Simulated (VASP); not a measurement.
# LiH (Fm-3m) in VASP: notebook

LiH is run at these levels: LDA; tasks: elastic constants.

All numbers are computed with VASP 6.6.1; they aren't measurements. Logs are shortened: lines on timing, memory, paths and dates and some standing lists are left out, and cuts for length are marked.

## Step 1: The cell of the first run

It takes space group Fm-3m (No. 225, cubic). Conventional cell: a = 3.910 Å, b = 3.910 Å, c = 3.910 Å, α = 90.00°, β = 90.00°, γ = 90.00°. Within 2.6 Å of Li (site symmetry m-3m) lie 6 H at 1.96 Å. H (site symmetry m-3m) has 6 Li at 1.96 Å within 2.6 Å.

## Step 2: Elastic constants, LDA

INCAR reads:

```
SYSTEM = LiH
ALGO = Normal
EDIFF = 1E-8
ENCUT = 600
IBRION = 6
ISIF = 3
ISMEAR = 0
LASPH = .True.
LCHARG = .False.
LREAL = .False.
LWAVE = .False.
NBANDS = 9
NELM = 80
NFREE = 2
NSW = 1
POTIM = 0.015
PREC = Accurate
SIGMA = 0.01
```

KPOINTS reads:

```
k-points
0
Gamma
  10 10 10
  0 0 0
```

POSCAR reads:

```
LiH
1.0
    0.0000000000      1.9552450878      1.9552450878
    1.9552450878      0.0000000000      1.9552450878
    1.9552450878      1.9552450878      0.0000000000
Li H
1 1
Direct
    0.0000000000      0.0000000000      0.0000000000
    0.5000000000      0.5000000000      0.5000000000
```

Potentials or basis: VASP PAW LDA potentials, release 64 (Li_sv, H).

The run is started by

```console
cat potpaw_LDA.64/Li_sv/POTCAR potpaw_LDA.64/H/POTCAR > POTCAR
mpirun -np 1 vasp_std > vasp.out
```

OUTCAR:

```text
SYSTEM = LiH
   EDIFF = 1E-8
   ENCUT = 600
   IBRION = 6
   ISIF = 3
   ISMEAR = 0
   LASPH = .True.
   LREAL = .False.
   NELM = 80
   NFREE = 2
   NSW = 1
   POTIM = 0.015
   PREC = Accurate

 ion  position               nearest neighbor table
   1  0.000  0.000  0.000-
   2  0.500  0.500  0.500-

  LATTYP: Found a face centered cubic cell.
 ALAT       =     3.9104901756

  Lattice vectors:

 A1 = (   0.0000000000,   1.9552450878,   1.9552450878)
 A2 = (   1.9552450878,   0.0000000000,   1.9552450878)
 A3 = (   1.9552450878,   1.9552450878,   0.0000000000)

Analysis of symmetry for initial positions (statically):
=====================================================================
 Subroutine PRICEL returns:
 Original cell was already a primitive cell.

 Routine SETGRP: Setting up the symmetry group for a
 face centered cubic supercell.

 Subroutine GETGRP returns: Found 48 space group operations
 (whereof 48 operations were pure point group operations)
 out of a pool of 48 trial point group operations.

The static configuration has the point symmetry O_h .

Analysis of symmetry for dynamics (positions and initial velocities):
=====================================================================
 Subroutine PRICEL returns:
 Original cell was already a primitive cell.

 Routine SETGRP: Setting up the symmetry group for a
 face centered cubic supercell.

 Subroutine GETGRP returns: Found 48 space group operations
 (whereof 48 operations were pure point group operations)
 out of a pool of 48 trial point group operations.

The dynamic configuration has the point symmetry O_h .

 Subroutine INISYM returns: Found 48 space group operations
 (whereof 48 operations are pure point group operations),
 and found     1 'primitive' translations

----------------------------------------------------------------------------------------

                                     Primitive cell

  volume of cell :      14.9497

  direct lattice vectors                    reciprocal lattice vectors
     0.000000000  1.955245088  1.955245088    -0.255722417  0.255722417  0.255722417
     1.955245088  0.000000000  1.955245088     0.255722417 -0.255722417  0.255722417
     1.955245088  1.955245088  0.000000000     0.255722417  0.255722417 -0.255722417

  length of vectors
     2.765134121  2.765134121  2.765134121     0.442924219  0.442924219  0.442924219

  position of ions in fractional coordinates (direct lattice)
     0.000000000  0.000000000  0.000000000
     0.500000000  0.500000000  0.500000000

  ion indices of the primitive-cell ions
   primitive index   ion index
                 1           1
                 2           2

----------------------------------------------------------------------------------------

 KPOINTS: k-points

Automatic generation of k-mesh.
 Grid dimensions read from file:
 generate k-points for:   10   10   10

 Generating k-lattice:

  Cartesian coordinates                     Fractional coordinates (reciprocal lattice)
    -0.025572242  0.025572242  0.025572242     0.100000000  0.000000000  0.000000000
     0.025572242 -0.025572242  0.025572242     0.000000000  0.100000000  0.000000000
     0.025572242  0.025572242 -0.025572242     0.000000000  0.000000000  0.100000000

  Length of vectors
     0.044292422  0.044292422  0.044292422

  Shift w.r.t. Gamma in fractional coordinates (k-lattice)
     0.000000000  0.000000000  0.000000000

 Subroutine IBZKPT returns following result:
 ===========================================

 Found     47 irreducible k-points:

 Following reciprocal coordinates:
            Coordinates               Weight
  0.000000  0.000000  0.000000      1.000000
  0.100000  0.000000  0.000000      8.000000
  0.200000  0.000000  0.000000      8.000000
  0.300000  0.000000  0.000000      8.000000
  0.400000  0.000000  0.000000      8.000000
  0.500000  0.000000  0.000000      4.000000
[... 16 lines left out ...]
  0.300000  0.300000  0.000000      6.000000
  0.400000  0.300000  0.000000     24.000000
 [... further k-points ...]
[... 31 lines left out ...]
   EMIN   =  10.00;   EMAX   =-10.00  energy-range for DOS
   EFERMI =   0.00;   METHOD = LEGACY
   ISMEAR =     0;   SIGMA  =   0.01  broadening in eV -4-tet -1-fermi 0-gaus
   EFERMI_NEDOS =   21; number of points for ismear=-14 and -15
   IALGO  =     38    algorithm
   IMIX   =      4    mixing-type and parameters
     AMIX     =   0.40;   BMIX     =  1.00
     AMIX_MAG =   1.60;   BMIX_MAG =  1.00
  volume/ion in A,a.u.               =       7.47        50.44
  Fermi-wavevector in a.u.,A,eV,Ry     =   1.054914  1.993498 15.141149  1.112843
  Thomas-Fermi vector in A             =   2.190092
   LORBIT       =      0    0 simple, 1 ext, 2 COOP (PROOUT), +10 PAW based schemes
   GGA     = CA    functional components
   LHFCALC =     F    Hartree Fock is set to
   AEXX    =    0.0000 exact exchange contribution
   IVDW    =     0    specifies the selected vdW correction
   LEPSILON=     F    determine dielectric tensor
   LRPA    =     F    only Hartree local field effects (RPA)
 finite differences with symmetry
 non-spin polarized calculation
 Gauss-broadening in eV      SIGMA  =   0.01
  energy-cutoff  :      600.00
  volume of cell :       14.95
 maximum number of plane-waves:       531
 NGX is ok and might be reduce to    24
   NGX = 11   NGY = 11   NGZ = 11

--------------------------------------- Ionic step        1  -------------------------------------------

 number of electron       4.0000002 magnetization

 Free energy of the ion-electron system (eV)
  ---------------------------------------------------
  ext. energy  EPLUGINS =         0.00000000
  ---------------------------------------------------
  free energy    TOTEN  =        -6.49635172 eV

  energy without entropy =       -6.49635172  energy(sigma->0) =       -6.49635172

------------------------ aborting loop because EDIFF is reached ----------------------------------------

  FORCE on cell =-STRESS in cart. coord.  units (eV):
  Direction    XX          YY          ZZ          XY          YZ          ZX
  --------------------------------------------------------------------------------------
  -------------------------------------------------------------------------------------
  Total       -0.0240692     -0.0240692     -0.0240692     -0.0000000     -0.0000000      0.0000000
  in kB       -2.5795155     -2.5795155     -2.5795155     -0.0000000     -0.0000000      0.0000000
  external PRESSURE =      -2.5795155 kB  Pullay stress =       0.0000000 kB
[... 89 lines left out ...]
  FREE ENERGIE OF THE ION-ELECTRON SYSTEM (eV)
  ---------------------------------------------------
  free  energy   TOTEN  =        -6.4956157714 eV

  energy  without entropy=       -6.4956157714  energy(sigma->0) =       -6.49561577

[... ionic steps 4 to 14 ...]

--------------------------------------- Ionic step       15  -------------------------------------------

 number of electron       4.0000001 magnetization

------------------------ aborting loop because EDIFF is reached ----------------------------------------
[... 67 lines left out ...]
--------------------------------------- Ionic step       17  -------------------------------------------

 number of electron       4.0000001 magnetization

 Free energy of the ion-electron system (eV)
  ---------------------------------------------------
  ext. energy  EPLUGINS =         0.00000000
  ---------------------------------------------------
  free energy    TOTEN  =        -6.49619882 eV

  energy without entropy =       -6.49619882  energy(sigma->0) =       -6.49619882

 E-fermi :   0.8021     XC(G=0):  -9.0536

 val. band max:        0.5800138956   @ k =   0.5000   0.5000   0.0000
 cond. band min:       3.1130968070   @ k =   0.5000   0.5000   0.0000
 fundamental gap:      2.5330829114
 Fermi energy:         0.8020661397

 k-point     1 :       0.0000    0.0000    0.0000
  band No.  band energies     occupation
      1     -42.8401      2.00000
      2      -5.2607      2.00000
      3      17.6723      0.00000
      4      18.7350      0.00000
      5      18.7350      0.00000
      6      18.7471      0.00000
      7      23.7160      0.00000
      8      23.7160      0.00000
      9      23.7172      0.00000
[... 265 lines left out ...]
 k-point    24 :       0.4000    0.3000    0.0000
  band No.  band energies     occupation
      1     -42.7668      2.00000
      2      -2.0369      2.00000
      3       7.2544      0.00000
      4      11.0154      0.00000
      5      12.3583      0.00000
      6      17.1213      0.00000
      7      18.6974      0.00000
      8      31.3211      0.00000
      9      31.6076      0.00000

 [... further k-points ...]
[... 5 lines left out ...]
  --------------------------------------------------------------------------------------
  -------------------------------------------------------------------------------------
  Total       -0.0222582     -0.0247073     -0.0247073     -0.0000000      0.0000000      0.0000000
  in kB       -2.3854355     -2.6479066     -2.6479066     -0.0000000      0.0000000      0.0000000
  external PRESSURE =      -2.5604162 kB  Pullay stress =       0.0000000 kB
[... 17 lines left out ...]
  FREE ENERGIE OF THE ION-ELECTRON SYSTEM (eV)
  ---------------------------------------------------
  free  energy   TOTEN  =        -6.4961988221 eV

  energy  without entropy=       -6.4961988221  energy(sigma->0) =       -6.49619882

 INTERNAL STRAIN TENSORS FROM STRAINED CELLS
 ============================================

 INTERNAL STRAIN TENSOR FOR ION    1 for displacements in x,y,z  (eV/Angst):
          X           Y           Z          XY          YZ          ZX
  --------------------------------------------------------------------------------
  x     0.00000    -0.00000     0.00000     0.00000     0.00000     0.00000
  y    -0.00000     0.00000     0.00000     0.00000     0.00000    -0.00000
  z     0.00000    -0.00000     0.00000    -0.00000    -0.00000     0.00000

 INTERNAL STRAIN TENSORS FROM DISPLACED ATOMS
 ============================================

 INTERNAL STRAIN TENSOR FOR ION    1 for displacements in x,y,z  (eV/Angst):
          X           Y           Z          XY          YZ          ZX
  --------------------------------------------------------------------------------
  x     0.00000     0.00000     0.00000     0.00000     0.00000     0.00000
  y     0.00000     0.00000     0.00000     0.00000     0.00000     0.00000
  z     0.00000     0.00000     0.00000     0.00000     0.00000     0.00000

 INTERNAL STRAIN TENSOR FOR ION    2 for displacements in x,y,z  (eV/Angst):
          X           Y           Z          XY          YZ          ZX
  --------------------------------------------------------------------------------
  x     0.00000     0.00000     0.00000     0.00000     0.00000     0.00000
  y     0.00000     0.00000     0.00000     0.00000     0.00000     0.00000
  z     0.00000     0.00000     0.00000     0.00000     0.00000     0.00000

 Eigenvectors and eigenvalues of the dynamical matrix
 ----------------------------------------------------

   1 f  =   19.489513 THz   122.456221 2PiTHz  650.100173 cm-1    80.602112 meV
             X         Y         Z           dx          dy          dz
      0.000000  0.000000  0.000000     0.000000    0.353668    0.000000
      1.955245  1.955245  1.955245     0.000000   -0.935371    0.000000
[... 21 lines left out ...]
   6 f/i=    0.006979 THz     0.043852 2PiTHz    0.232803 cm-1     0.028864 meV
             X         Y         Z           dx          dy          dz
      0.000000  0.000000  0.000000     0.000000   -0.935371    0.000000
      1.955245  1.955245  1.955245     0.000000   -0.353668    0.000000

--------------------------------------------------------------------------------------------------------

 ELASTIC MODULI CONTR FROM IONIC RELAXATION (kBar)
 Direction    XX          YY          ZZ          XY          YZ          ZX
 --------------------------------------------------------------------------------
 XX           0.0000      0.0000      0.0000      0.0000      0.0000      0.0000
 YY           0.0000      0.0000      0.0000      0.0000      0.0000      0.0000
 ZZ           0.0000      0.0000      0.0000      0.0000      0.0000      0.0000
 XY           0.0000      0.0000      0.0000      0.0000      0.0000      0.0000
 YZ           0.0000      0.0000      0.0000      0.0000      0.0000      0.0000
 ZX           0.0000      0.0000      0.0000      0.0000      0.0000      0.0000
 --------------------------------------------------------------------------------

 TOTAL ELASTIC MODULI (kBar)
 Direction    XX          YY          ZZ          XY          YZ          ZX
 --------------------------------------------------------------------------------
 XX        1005.9863     94.7643     94.7643      0.0000      0.0000      0.0000
 YY          94.7643   1005.9863     94.7643     -0.0000     -0.0000     -0.0000
 ZZ          94.7643     94.7643   1005.9863      0.0000     -0.0000      0.0000
 XY           0.0000     -0.0000      0.0000    513.4995      0.0000      0.0000
 YZ           0.0000     -0.0000     -0.0000      0.0000    513.4995      0.0000
 ZX           0.0000     -0.0000      0.0000      0.0000      0.0000    513.4995
 --------------------------------------------------------------------------------
```

It took 5.9 min on 1 thread of Intel Xeon 6975P-C, shared host; peak memory 0.2 GiB.

What came out:

- Elastic constants C11, C12, C44: 100, 9, 51 GPa
- Voigt bulk modulus: 40 GPa
- Highest phonon frequency at Γ, LO-TO splitting left out: 650 cm⁻¹

Phonon frequencies in cm⁻¹ (negative: imaginary):
| q point | frequencies |
| --- | --- |
| (0.000, 0.000, 0.000) | 0 0 0 650 650 650 |

Elastic tensor in Voigt notation (GPa, in the Cartesian axes of the cell as first typed):
```
100   9   9   0   0   0
  9 100   9   0   0   0
  9   9 100   0   0   0
  0   0   0  51   0   0
  0   0   0   0  51   0
  0   0   0   0   0  51
```

Clamped-ion elastic tensor (GPa):
```
100   9   9   0   0   0
  9 100   9   0   0   0
  9   9 100   0   0   0
  0   0   0  51   0   0
  0   0   0   0  51   0
  0   0   0   0   0  51
```

Note on the elastic constants: the cell is under a tension of 0.26 GPa (a pressure of −0.26 GPa), the mean of the first three numbers on OUTCAR's first "in kB" line. With IBRION = 6, VASP's tables follow a convention in which the nine constants of the upper-left block (C11, C12, …, C33) lack the cell's pressure, while stability, moduli and sound speeds follow from the slopes of stress against strain, which include it. So 0.26 GPa was taken from those nine, and the others, such as C44, are unchanged. That makes C11 100 GPa in place of 101. The table in the OUTCAR excerpt is as VASP printed it.

Caveat: the cutoff is under 1.25 times the usual one of these potentials, so pressure, stress and relaxed cells hold a basis-set (Pulay) error.

## Step 3: Elastic constants, LDA

INCAR reads:

```
ALGO = Normal
EDIFF = 1E-8
ENCUT = 600
GGA = CA
IBRION = 6
ISIF = 3
ISMEAR = 0
LASPH = T
LCHARG = F
LREAL = F
LWAVE = F
NELM = 100
NFREE = 2
NSW = 1
POTIM = 0.015
PREC = Accurate
SIGMA = 0.01
```

KPOINTS reads:

```
k-points
0
Gamma
  10 10 10
```

POSCAR is that of step 2.

Potentials or basis: VASP PAW LDA potentials, release 64 (Li_sv, H).

The run is started by

```console
cat potpaw_LDA.64/Li_sv/POTCAR potpaw_LDA.64/H/POTCAR > POTCAR
mpirun -np 1 vasp_std > vasp.out
```

Run time: 3.9 min. Hardware: 1 thread of Intel Xeon 6975P-C, shared host; peak memory 0.17 GiB.

Results (log left out):

- Elastic constants C11, C12, C44: 100, 9, 51 GPa
- Voigt bulk modulus: 40 GPa
- Highest phonon frequency at Γ, LO-TO splitting left out: 650 cm⁻¹

Phonon frequencies in cm⁻¹ (negative: imaginary):
| q point | frequencies |
| --- | --- |
| (0.000, 0.000, 0.000) | 0 0 0 650 650 650 |

Elastic tensor in Voigt notation (GPa, in the Cartesian axes of the cell as first typed):
```
100   9   9   0   0   0
  9 100   9   0   0   0
  9   9 100   0   0   0
  0   0   0  51   0   0
  0   0   0   0  51   0
  0   0   0   0   0  51
```

Clamped-ion elastic tensor (GPa):
```
100   9   9   0   0   0
  9 100   9   0   0   0
  9   9 100   0   0   0
  0   0   0  51   0   0
  0   0   0   0  51   0
  0   0   0   0   0  51
```

Note on the elastic constants: here the cell is under a tension of 0.26 GPa (a pressure of −0.26 GPa), so 0.26 GPa was taken from the nine constants of the upper-left block (C11, C12, …, C33). That makes C11 100 GPa in place of 101.

Caveat: the cutoff is under 1.25 times the usual one of these potentials, so pressure, stress and relaxed cells hold a basis-set (Pulay) error.
